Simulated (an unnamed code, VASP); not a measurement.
## Al2Cu in VASP and in the unnamed code

INCAR

```
PREC     = Accurate       # precision mode
ENCUT    = 520            # plane-wave cutoff, eV
EDIFF    = 1E-6           # SCF threshold, eV
ISMEAR   = 0              # smearing method
SIGMA    = 0.15           # smearing width, eV
LREAL    = False          # projectors in reciprocal space
LASPH    = True           # aspherical terms in the spheres
NELM     = 100            # most SCF steps
ALGO     = Fast           # electronic algorithm
ISIF     = 2              # what is computed and relaxed
LWAVE    = False          # write WAVECAR
LCHARG   = True           # write CHGCAR
GGA      = PE             # functional
LELF     = True           # ELF
LVHAR    = True         
NBANDS   = 16             # bands
```

The input KPOINTS:

```
Automatic mesh
0
Gamma
  14 14 14
```

The input POSCAR:

```
Al2Cu
1.0
   -2.0717936686      2.0717936686      2.8914013846
    2.0717936686     -2.0717936686      2.8914013846
    2.0174072958      2.0174072958     -2.8914013846
Al Cu
2 1
Direct
    0.7500000000      0.2500000000      0.5000000000
    0.2500000000      0.7500000000      0.5000000000
    0.5000000000      0.5000000000      0.0000000000
```

Input for the unnamed code:

```yaml
crystal:
  lattice:
    - [-2.0717936686, 2.0717936686, 2.8914013846]
    - [2.0717936686, -2.0717936686, 2.8914013846]
    - [2.0174072958, 2.0174072958, -2.8914013846]
  atoms:
    - { symbol: Al, position: [0.75, 0.25, 0.5] }
    - { symbol: Al, position: [0.25, 0.75, 0.5] }
    - { symbol: Cu, position: [0.5, 0.5, 0.0] }
basis:
  ecutwfc: 520.0
kpoints:
  mp_grid: { grid: [14, 14, 14] }
hamiltonian:
  xc: pbe
  pseudopotentials: { kind: paw, paw: { folder: soft_1 } }
scf:
  occupations: { method: gaussian, width: 0.15 }
output:
  forces: true
  stress: true
  eigenvalues: true
```

Change from the starting cell: strain +e along x and -e along y -0.0133, strain +e along z and -e/2 along x and y +0.0000.

Alike in both runs: task single point; functional PBE; k mesh 14 × 14 × 14; occupations gaussian, width 0.15 eV; no spin polarisation.

|  | VASP | unnamed code |
| --- | --- | --- |
| version | VASP 6.6.1 | unnamed code |
| potentials or method | VASP PAW PBE potentials, release 64 (Al, Cu) | scalar-relativistic, plane waves, PAW |
| plane-wave cutoff (eV) | 520 | 520 |
| valence electrons in the cell | 17 | 25 |

|  | VASP | unnamed code | unnamed code less VASP |
| --- | --- | --- | --- |
| gap on the k mesh at the Fermi level (eV) | none | none | - |
| pressure (GPa) | 0.3 | 0.1 | -0.19 |
| traceless stress, the component that is largest in VASP (GPa) | 1.17 | 1.19 | +0.013 |

A gap of «none» marks a metal or a gap that the smearing closes. The functional is the same, so the differences come from potentials, cutoffs and numerics. VASP's potentials hold 17 valence electrons a cell and the unnamed code's 25, so a difference there can come from the potentials and not from the codes.

Cost of the runs:

- unnamed code: 27 s of wall time on 2 threads of an Arm Neoverse N1, started by `dft run input.yaml --threads 2 --pin off --max-ram 4096MiB --backend cpu --events-out ev --progress --plain --runs-dir out`.

Each time is that of a single run on a shared host, so it is rough. A time includes anything else that the run computed. The unnamed code was a development build. These times show the scale of the cost.
